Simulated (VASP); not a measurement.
# Sc (P6_3/mmc) in VASP: notebook

Runs on Sc. Level: LDA. Tasks: single point, relaxation of cell and atoms.

All numbers are computed with VASP 6.6.1; they aren't measurements. Logs are shortened: lines on timing, memory, paths and dates and some standing lists are left out, and cuts for length are marked.

### Step 1. The cell of the first run

The structure is hexagonal, space group P6_3/mmc (No. 194). The conventional cell has a = 3.230 Å, b = 3.230 Å, c = 4.986 Å, α = 90.00°, β = 90.00°, γ = 120.00°. Within 4.1 Å of Sc (site symmetry -6m2) lie 12 Sc at 3.11 to 3.23 Å.

### Step 2. Single point, LDA

INCAR

```
ALGO = Normal
EDIFF = 1E-6
ENCUT = 520
ISIF = 2
ISMEAR = 0
LASPH = True
LCHARG = True
LELF = True
LREAL = False
LVHAR = True
LWAVE = False
NBANDS = 18
NELM = 60
PREC = Accurate
SIGMA = 0.1
```

KPOINTS

```
k-points
0
Gamma
  12 12 8
```

POSCAR

```
Sc
1.0
    3.2295824799      0.0000000028      0.0000000000
   -1.6147912424      2.7969004698      0.0000000000
    0.0000000000      0.0000000000      4.9862304553
Sc
2
Direct
    0.3333333333      0.6666666667      0.2500000000
    0.6666666667      0.3333333333      0.7500000000
```

Potentials or basis: VASP PAW LDA potentials, release 64 (Sc_sv).

On the command line:

```sh
cat potpaw_LDA.64/Sc_sv/POTCAR > POTCAR
mpirun -np 1 vasp_std > vasp.out
```

OUTCAR:

```text
EDIFF = 1E-6
   ENCUT = 520
   ISIF = 2
   ISMEAR = 0
   LASPH = True
   LREAL = False
   NELM = 60
   PREC = Accurate

 ion  position               nearest neighbor table
   1  0.333  0.667  0.250-   2 3.11   2 3.11   2 3.11   2 3.11   2 3.11   2 3.11
   2  0.667  0.333  0.750-   1 3.11   1 3.11   1 3.11   1 3.11   1 3.11   1 3.11

  LATTYP: Found a hexagonal cell.
 ALAT       =     3.2295824799
 C/A-ratio  =     1.5439241717

  Lattice vectors:

 A1 = (   3.2295824799,   0.0000000028,   0.0000000000)
 A2 = (  -1.6147912424,   2.7969004698,   0.0000000000)
 A3 = (   0.0000000000,   0.0000000000,   4.9862304553)

Analysis of symmetry for initial positions (statically):
=====================================================================
 Subroutine PRICEL returns:
 Original cell was already a primitive cell.

 Routine SETGRP: Setting up the symmetry group for a
 hexagonal supercell.

 Subroutine GETGRP returns: Found 24 space group operations
 (whereof 12 operations were pure point group operations)
 out of a pool of 24 trial point group operations.

The static configuration has the point symmetry D_3d.
 The point group associated with its full space group is D_6h.

Analysis of symmetry for dynamics (positions and initial velocities):
=====================================================================
 Subroutine PRICEL returns:
 Original cell was already a primitive cell.

 Routine SETGRP: Setting up the symmetry group for a
 hexagonal supercell.

 Subroutine GETGRP returns: Found 24 space group operations
 (whereof 12 operations were pure point group operations)
 out of a pool of 24 trial point group operations.

The dynamic configuration has the point symmetry D_3d.
 The point group associated with its full space group is D_6h.

 Subroutine INISYM returns: Found 24 space group operations
 (whereof 12 operations are pure point group operations),
 and found     1 'primitive' translations

----------------------------------------------------------------------------------------

                                     Primitive cell

  volume of cell :      45.0397

  direct lattice vectors                    reciprocal lattice vectors
     3.229582480  0.000000003  0.000000000     0.309637548  0.178769322  0.000000000
    -1.614791242  2.796900470  0.000000000    -0.000000000  0.357538643  0.000000000
     0.000000000  0.000000000  4.986230455     0.000000000  0.000000000  0.200552303

  length of vectors
     3.229582480  3.229582480  4.986230455     0.357538643  0.357538643  0.200552303

  position of ions in fractional coordinates (direct lattice)
     0.333333333  0.666666667  0.250000000
     0.666666667  0.333333333  0.750000000

  ion indices of the primitive-cell ions
   primitive index   ion index
                 1           1
                 2           2

----------------------------------------------------------------------------------------

 KPOINTS: k-points

Automatic generation of k-mesh.
 Grid dimensions read from file:
 generate k-points for:   12   12    8

 Generating k-lattice:

  Cartesian coordinates                     Fractional coordinates (reciprocal lattice)
     0.025803129  0.014897443  0.000000000     0.083333333  0.000000000  0.000000000
    -0.000000000  0.029794887  0.000000000     0.000000000  0.083333333  0.000000000
     0.000000000  0.000000000  0.025069038     0.000000000  0.000000000  0.125000000

  Length of vectors
     0.029794887  0.029794887  0.025069038

  Shift w.r.t. Gamma in fractional coordinates (k-lattice)
     0.000000000  0.000000000  0.000000000

 Subroutine IBZKPT returns following result:
 ===========================================

 Found     95 irreducible k-points:

 Following reciprocal coordinates:
            Coordinates               Weight
  0.000000  0.000000  0.000000      1.000000
  0.083333 -0.000000  0.000000      6.000000
  0.166667 -0.000000  0.000000      6.000000
  0.250000  0.000000  0.000000      6.000000
  0.333333 -0.000000  0.000000      6.000000
  0.416667 -0.000000  0.000000      6.000000
[... 16 lines left out ...]
  0.250000  0.000000  0.125000     12.000000
  0.333333 -0.000000  0.125000     12.000000
 [... further k-points ...]
   k-points           NKPTS =     95   k-points in BZ     NKDIM =     95   number of bands    NBANDS=     18
   number of dos      NEDOS =    301   number of ions     NIONS =      2
   total plane-waves  NPLWV =  23040
   dimension x,y,z NGX =    24 NGY =   24 NGZ =   40
   dimension x,y,z NGXF=    48 NGYF=   48 NGZF=   80
   ions per type =               2
   NGX,Y,Z   is equivalent  to a cutoff of  12.35, 12.35, 13.34 a.u.
   NGXF,Y,Z  is equivalent  to a cutoff of  24.71, 24.71, 26.67 a.u.
 SYSTEM =  unknown system
   PREC   = accura    normal or accurate (medium, high low for compatibility)
   ISTART =      0    job   : 0-new  1-cont  2-samecut
   ICHARG =      2    charge: 1-file 2-atom 10-const
   ISPIN  =      1    spin polarized calculation?
   LNONCOLLINEAR =      F non collinear calculations
   LSORBIT =      F    spin-orbit coupling
   LASPH  =      T    aspherical Exc in radial PAW
   ENCUT  =  520.0 eV  38.22 Ry    6.18 a.u.   6.00  6.00  9.27*2*pi/ulx,y,z
   NELM   =     60;   NELMIN=  2; NELMDL= -5     # of ELM steps
   EDIFF  = 0.1E-05   stopping-criterion for ELM
   LREAL  =      F    real-space projection
   EDIFFG = 0.1E-04   stopping-criterion for IOM
   NSW    =      0    number of steps for IOM
   IBRION =     -1    ionic relax: 0-MD 1-quasi-New 2-CG
   NFREE  =      0    steps in history (QN), initial steepest desc. (CG)
   ISIF   =      2    stress and relaxation
   ISYM   =      2    0-nonsym 1-usesym 2-fastsym
   POTIM  = 0.5000    time-step for ionic-motion
   TEBEG  =    0.0;   TEEND  =   0.0 temperature during run
   PSTRESS=    0.0 pullay stress
   NELECT =      22.0000    total number of electrons
   NUPDOWN=      -1.0000    fix difference up-down
   EMIN   =  10.00;   EMAX   =-10.00  energy-range for DOS
   EFERMI =   0.00;   METHOD = LEGACY
   ISMEAR =     0;   SIGMA  =   0.10  broadening in eV -4-tet -1-fermi 0-gaus
   EFERMI_NEDOS =   21; number of points for ismear=-14 and -15
   IALGO  =     38    algorithm
   IMIX   =      4    mixing-type and parameters
     AMIX     =   0.40;   BMIX     =  1.00
     AMIX_MAG =   1.60;   BMIX_MAG =  1.00
  volume/ion in A,a.u.               =      22.52       151.97
  Fermi-wavevector in a.u.,A,eV,Ry     =   1.289290  2.436404 22.616525  1.662268
  Thomas-Fermi vector in A             =   2.421191
   LORBIT       =      0    0 simple, 1 ext, 2 COOP (PROOUT), +10 PAW based schemes
   GGA     = CA    functional components
   LHFCALC =     F    Hartree Fock is set to
   AEXX    =    0.0000 exact exchange contribution
   IVDW    =     0    specifies the selected vdW correction
   LEPSILON=     F    determine dielectric tensor
   LRPA    =     F    only Hartree local field effects (RPA)
 non-spin polarized calculation
 Gauss-broadening in eV      SIGMA  =   0.10
  energy-cutoff  :      520.00
  volume of cell :       45.04
 maximum number of plane-waves:      1239
   NGX = 13   NGY = 13   NGZ = 19

 number of electron      21.9999998 magnetization

 Free energy of the ion-electron system (eV)
  ---------------------------------------------------
  ext. energy  EPLUGINS =         0.00000000
  ---------------------------------------------------
  free energy    TOTEN  =       -13.45871034 eV

  energy without entropy =      -13.44172691  energy(sigma->0) =      -13.45021863

 E-fermi :   3.9967     XC(G=0): -10.5210

 val. band max:        3.9877103735   @ k =   0.1667   0.0833   0.1250
 cond. band min:       3.9987838354   @ k =   0.2500   0.1667   0.2500
 fundamental gap:      0.0110734619
 Fermi energy:         3.9967078784

 k-point     1 :       0.0000    0.0000    0.0000
  band No.  band energies     occupation
      1     -44.5940      2.00000
      2     -44.4800      2.00000
      3     -23.8648      2.00000
      4     -23.3849      2.00000
      5     -23.3849      2.00000
      6     -23.2896      2.00000
[... 10 lines left out ...]
     17       6.4102      0.00000
     18       6.4102      0.00000

 k-point     2 :       0.0833   -0.0000    0.0000
  band No.  band energies     occupation
      1     -44.5890      2.00000
      2     -44.4785      2.00000
      3     -23.8521      2.00000
      4     -23.4087      2.00000
      5     -23.3934      2.00000
      6     -23.3147      2.00000
[... 10 lines left out ...]
     17       6.2853      0.00000
     18       6.3060      0.00000

 k-point     3 :       0.1667   -0.0000    0.0000
  band No.  band energies     occupation
      1     -44.5751      2.00000
      2     -44.4746      2.00000
      3     -23.8157      2.00000
      4     -23.4740      2.00000
      5     -23.4156      2.00000
      6     -23.3817      2.00000
[... 10 lines left out ...]
     17       6.5219      0.00000
     18       6.5716      0.00000

 k-point     4 :       0.2500    0.0000    0.0000
  band No.  band energies     occupation
      1     -44.5550      2.00000
      2     -44.4702      2.00000
      3     -23.7607      2.00000
      4     -23.5644      2.00000
      5     -23.4698      2.00000
      6     -23.4445      2.00000
[... 375 lines left out ...]
      4     -23.4672      2.00000
      5     -23.4112      2.00000
      6     -23.3973      2.00000
[... 10 lines left out ...]
     17       6.5718      0.00000
     18       6.6779      0.00000

 k-point    23 :       0.2500    0.0000    0.1250
  band No.  band energies     occupation
      1     -44.5518      2.00000
      2     -44.4735      2.00000
      3     -23.7560      2.00000
      4     -23.5508      2.00000
      5     -23.4860      2.00000
      6     -23.4396      2.00000
[... 10 lines left out ...]
     17       6.9908      0.00000
     18       7.0055      0.00000

 k-point    24 :       0.3333   -0.0000    0.1250
  band No.  band energies     occupation
      1     -44.5307      2.00000
      2     -44.4702      2.00000
      3     -23.7274      2.00000
      4     -23.6153      2.00000
      5     -23.5662      2.00000
      6     -23.4669      2.00000
[... 10 lines left out ...]
     17       7.4879      0.00000
     18       7.4936      0.00000

 [... further k-points ...]
[... 5 lines left out ...]
  --------------------------------------------------------------------------------------
  -------------------------------------------------------------------------------------
  Total        0.0218255      0.0218255      0.0234524     -0.0000000      0.0000000      0.0000000
  in kB        0.7763874      0.7763874      0.8342631     -0.0000000      0.0000000      0.0000000
  external PRESSURE =       0.7956793 kB  Pullay stress =       0.0000000 kB

 VOLUME and BASIS-vectors are now :
 -----------------------------------------------------------------------------
  energy-cutoff  :      520.00
  volume of cell :       45.04
      direct lattice vectors                 reciprocal lattice vectors
     3.229582480  0.000000003  0.000000000     0.309637548  0.178769322  0.000000000
    -1.614791242  2.796900470  0.000000000    -0.000000000  0.357538643  0.000000000
     0.000000000  0.000000000  4.986230455     0.000000000  0.000000000  0.200552303

 POSITION                                       TOTAL-FORCE (eV/Angst)
 -----------------------------------------------------------------------------------
     -0.00000      1.86460      1.24656        -0.000000      0.000000      0.000000
      1.61479      0.93230      3.73967         0.000000     -0.000000      0.000000
 -----------------------------------------------------------------------------------
    total drift:                                0.000000     -0.000000      0.000000

  FREE ENERGIE OF THE ION-ELECTRON SYSTEM (eV)
  ---------------------------------------------------
  free  energy   TOTEN  =       -13.4587103431 eV

  energy  without entropy=      -13.4417269089  energy(sigma->0) =      -13.45021863
```

It took 54 s on 1 thread of Intel Xeon Platinum 8259CL at 2.50GHz (Skylake/Cascade Lake), shared host; peak memory 0.18 GiB.

Results:

| Item | Value |
| --- | --- |
| Free energy | -13.4587 eV |
| Pressure | 0.1 GPa |
| Band gap on the k mesh | zero (bands 11 and 12 overlap by 1.66 eV) |

### Step 3. Single point, LDA

This run uses another cell than the first one, of 22.66 Å³/atom.

INCAR

```
PREC     = Accurate       # precision mode
ENCUT    = 520            # plane-wave cutoff, eV
EDIFF    = 1E-7           # SCF threshold, eV
ISMEAR   = -1             # smearing method
SIGMA    = 0.15           # smearing width, eV
LREAL    = False          # projectors in reciprocal space
LASPH    = True           # aspherical terms in the spheres
NELM     = 60             # most SCF steps
ALGO     = Normal         # electronic algorithm
ISIF     = 2              # what is computed and relaxed
LWAVE    = False          # write WAVECAR
LCHARG   = False          # write CHGCAR
GGA      = CA             # functional
NBANDS   = 18             # bands
```

KPOINTS

```
Automatic mesh
0
Gamma
  12 12 8
```

POSCAR

```
Sc
1.0
    3.2252108422      0.0000000028      0.0000000000
   -1.6126054235      2.7931145205      0.0000000000
    0.0000000000      0.0000000000      5.0312470971
Sc
2
Direct
    0.3333333333      0.6666666667      0.2500000000
    0.6666666667      0.3333333333      0.7500000000
```

Potentials or basis: VASP PAW LDA potentials, release 64 (Sc_sv).

On the command line:

```sh
cat potpaw_LDA.64/Sc_sv/POTCAR > POTCAR
mpirun -np 1 vasp_std > vasp.out
```

Run time: 49 s. Hardware: 1 thread of Intel Xeon Platinum 8259CL at 2.50GHz (Skylake/Cascade Lake), shared host; peak memory 0.18 GiB.

Results (log left out):

```yaml
Free_energy: -13.5787 eV
Pressure: 0.1 GPa
Band_gap_on_the_k_mesh: zero (bands 11 and 12 overlap by 1.59 eV)
```

Levels at points of the mesh, in eV from the Fermi level:
```csv
k point,band 9,band 10,band 11,band 12,band 13,band 14
"(0.00, 0.00, 0.00)",-5.22,-1.76,0.90,1.64,1.64,1.92
"(0.50, 0.00, 0.00)",-1.64,-1.17,-0.81,-0.23,1.36,1.39
"(0.00, 0.00, 0.50)",-3.58,-3.58,0.99,0.99,1.55,1.55
"(0.50, 0.00, 0.50)",-1.60,-1.60,0.08,0.08,1.48,1.48
```

### Step 4. Relaxation of cell and atoms, LDA

INCAR

```
PREC     = Accurate       # precision mode
ENCUT    = 600            # plane-wave cutoff, eV
EDIFF    = 1E-6           # SCF threshold, eV
ISMEAR   = 0              # smearing method
SIGMA    = 0.1            # smearing width, eV
LREAL    = F              # projectors in reciprocal space
LASPH    = T              # aspherical terms in the spheres
NELM     = 60             # most SCF steps
ALGO     = Normal         # electronic algorithm
ISIF     = 3              # what is computed and relaxed
LWAVE    = F              # write WAVECAR
LCHARG   = F              # write CHGCAR
GGA      = CA             # functional
IBRION   = 2              # ionic algorithm
NSW      = 100            # ionic steps
EDIFFG   = -0.002         # ionic threshold
```

KPOINTS

```
regular mesh
0
Gamma
  12 12 8
```

POSCAR

```
Sc
1.0
    3.2295824799      0.0000000028      0.0000000000
   -1.6147912424      2.7969004698      0.0000000000
    0.0000000000      0.0000000000      4.9862304553
Sc
2
Direct
    0.3333333333      0.6666666667      0.2500000000
    0.6666666667      0.3333333333      0.7500000000
```

On the command line:

```sh
cat potpaw_LDA.64/Sc_sv/POTCAR > POTCAR
mpirun -np 1 vasp_std > vasp.out
```

Run time: 3.6 min. Hardware: 1 thread of Intel Xeon Platinum 8259CL at 2.50GHz (Skylake/Cascade Lake), shared host; peak memory 0.21 GiB.

The run converged. Its results:

```yaml
Free_energy: -13.4588 eV
Relaxed_volume: 22.57 Å³/atom
Relaxed_cell: a = 3.231 Å, b = 3.231 Å, c = 4.991 Å, α = 90.00°, β = 90.00°, γ = 120.00°
Space_group_after_relaxing_to_0.1_Å: P6_3/mmc (No. 194)
Energy_gained_by_relaxing: 0.0 meV/atom
Ionic_steps: 8
Pressure_after_relaxing: 0.0 GPa
Band_gap_on_the_k_mesh: zero (bands 11 and 12 overlap by 1.65 eV)
```

Final structure:
```cif
data_structure
_symmetry_space_group_name_H-M 'P 1'
_symmetry_Int_Tables_number 1
_cell_length_a 3.2313
_cell_length_b 3.2313
_cell_length_c 4.9914
_cell_angle_alpha 90.000
_cell_angle_beta 90.000
_cell_angle_gamma 120.000
_cell_volume 45.13
loop_
_atom_site_label
_atom_site_type_symbol
_atom_site_fract_x
_atom_site_fract_y
_atom_site_fract_z
_atom_site_occupancy
Sc1 Sc 0.33333 0.66667 0.25000 1
Sc2 Sc 0.66667 0.33333 0.75000 1
```

Levels at points of the mesh, in eV from the Fermi level:
```tsv
k point	band 8	band 9	band 10	band 11	band 12	band 13	band 14	band 15
(0.00, 0.00, 0.00)	-27.25	-5.22	-1.76	1.00	1.63	1.63	1.99	2.15
(0.50, 0.00, 0.00)	-27.34	-1.65	-1.18	-0.79	-0.25	1.32	1.44	2.04
(0.00, 0.00, 0.50)	-27.34	-3.55	-3.55	1.04	1.04	1.52	1.52	1.52
(0.50, 0.00, 0.50)	-27.40	-1.60	-1.60	0.09	0.09	1.50	1.50	2.50
```

### Step 5. Relaxation of cell and atoms, LDA

INCAR

```
SYSTEM = Sc
PREC = Accurate
ENCUT = 600
EDIFF = 1E-6
ISMEAR = -1
SIGMA = 0.15
LREAL = .False.
LASPH = .True.
NELM = 60
ALGO = Fast
ISIF = 3
LWAVE = .False.
LCHARG = .False.
IBRION = 2
NSW = 80
EDIFFG = -0.001
```

KPOINTS

```
Automatic mesh
0
Gamma
  12 12 8
  0 0 0
```

POSCAR is that of step 4.

On the command line:

```sh
cat potpaw_LDA.64/Sc_sv/POTCAR > POTCAR
mpirun -np 1 vasp_std > vasp.out
```

It took 15 min on 1 thread of Intel Xeon Platinum 8259CL at 2.50GHz (Skylake/Cascade Lake), shared host; peak memory 0.21 GiB.

The run converged. Its results:

```
Free energy                           : -13.5787 eV
Relaxed volume                        : 22.71 Å³/atom
Relaxed cell                          : a = 3.228 Å, b = 3.228 Å, c = 5.036 Å, α = 90.00°, β = 90.00°, γ = 120.00°
Space group after relaxing (to 0.1 Å) : P6_3/mmc (No. 194)
Energy gained by relaxing             : 0.7 meV/atom
Ionic steps                           : 42
Pressure after relaxing               : 0.0 GPa
Band gap on the k mesh                : zero (bands 11 and 12 overlap by 1.59 eV)
```

The path:
```csv
step,energy change (eV),largest force (eV/Å),pressure (GPa),volume (Å³)
1,0.0000,0.0000,0.51,45.04
3,-0.0012,0.0000,-0.14,45.52
5,-0.0014,0.0000,0.04,45.42
7,-0.0014,0.0000,0.03,45.43
9,-0.0014,0.0000,-0.01,45.43
11,-0.0014,0.0000,-0.02,45.44
13,-0.0014,0.0000,-0.05,45.43
15,-0.0014,0.0000,-0.01,45.43
17,-0.0014,0.0000,0.02,45.42
19,-0.0014,0.0000,0.00,45.42
21,-0.0014,0.0000,0.00,45.42
23,-0.0014,0.0000,0.00,45.42
25,-0.0014,0.0000,0.00,45.42
27,-0.0014,0.0000,0.00,45.42
29,-0.0014,0.0000,0.00,45.42
31,-0.0014,0.0000,0.00,45.42
33,-0.0014,0.0000,0.00,45.42
35,-0.0014,0.0000,0.00,45.42
37,-0.0014,0.0000,0.01,45.42
39,-0.0014,0.0000,0.02,45.42
41,-0.0014,0.0000,-0.01,45.43
42,-0.0014,0.0000,0.00,45.43
```

Final structure:
```yaml
crystal:
  lattice:
    - [3.22751, 0.00000, 0.00000]
    - [-1.61376, 2.79511, 0.00000]
    - [0.00000, 0.00000, 5.03559]
  atoms:
    - { symbol: Sc, position: [0.33333, 0.66667, 0.25000] }
    - { symbol: Sc, position: [0.66667, 0.33333, 0.75000] }
```

Levels at points of the mesh, in eV from the Fermi level:
```tsv
k point	band 7	band 8	band 9	band 10	band 11	band 12	band 13	band 14	band 15
(0.00, 0.00, 0.00)	-27.30	-27.28	-5.22	-1.76	0.89	1.64	1.64	1.91	2.14
(0.50, 0.00, 0.00)	-27.43	-27.36	-1.64	-1.16	-0.80	-0.24	1.36	1.39	1.98
(0.00, 0.00, 0.50)	-27.35	-27.35	-3.58	-3.58	0.99	0.99	1.55	1.55	1.55
(0.50, 0.00, 0.50)	-27.42	-27.42	-1.60	-1.60	0.08	0.08	1.48	1.48	2.51
```

### Step 6. The runs side by side

```tsv
task	cell	cutoff (eV)	smearing	gap on the mesh (eV)	pressure (GPa)	relaxed volume (Å³/atom)
single point	a = 3.230, b = 3.230, c = 4.986 Å, angles 90.0, 90.0, 120.0°, 2 atoms	520	gaussian 0.1 eV	none	0.1	-
single point	a = 3.225, b = 3.225, c = 5.031 Å, angles 90.0, 90.0, 120.0°, 2 atoms	520	fermi-dirac 0.15 eV	none	0.1	-
relaxation of cell and atoms	relaxed from a = 3.230, b = 3.230, c = 4.986 Å, angles 90.0, 90.0, 120.0°, 2 atoms	600	gaussian 0.1 eV	none	0.0	22.57
relaxation of cell and atoms	relaxed from a = 3.230, b = 3.230, c = 4.986 Å, angles 90.0, 90.0, 120.0°, 2 atoms	600	fermi-dirac 0.15 eV	none	0.0	22.71
```

Alike in all rows: level LDA; potentials or basis VASP PAW LDA potentials, release 64 (Sc_sv); no spin polarisation; k mesh 12 × 12 × 8.

Absolute energies hang on the potentials; compare differences alone.
